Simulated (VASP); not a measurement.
A run of VASP 6.6.1 is set up as follows.

INCAR

```
  PREC = Accurate
  ENCUT = 600
  EDIFF = 1E-6
  ISMEAR = -1
  SIGMA = 0.02
  LREAL = False
  LASPH = True
  NELM = 120
  ALGO = Normal
  ISIF = 2
  LWAVE = False
  LCHARG = False
  GGA = PE
  NBANDS = 11
  GGA_COMPAT = False
```

File KPOINTS:

```
Automatic mesh
0
Gamma
  8 8 8
```

File POSCAR:

```
MgTe
1.0
    0.0000000000      3.2319988239      3.2319988239
    3.2319988239      0.0000000000      3.2319988239
    3.2319988239      3.2319988239      0.0000000000
Te Mg
1 1
Direct
    0.2500000000      0.2500000000      0.2500000000
    0.0000000000      0.0000000000      0.0000000000
```

Potentials or basis: VASP PAW PBE potentials, release 64 (Te, Mg).

Launch:

```sh
$ cat potpaw_PBE.64/Te/POTCAR potpaw_PBE.64/Mg/POTCAR > POTCAR
$ mpirun -np 1 vasp_std > vasp.out
```

Estimate the band gap on the k mesh.

2.41 eV, direct.

What does it give for the pressure?

0.7 GPa.

Caveat: spin-orbit coupling is left out, which moves the levels of the heavy elements. A k mesh can miss the band edges.

Cost: the PBE single point behind this (2 atoms in its input) took 12 s of wall time on one MPI rank of Intel Xeon 6975P-C (Granite Rapids). The host was shared with other jobs, which can slow a run.
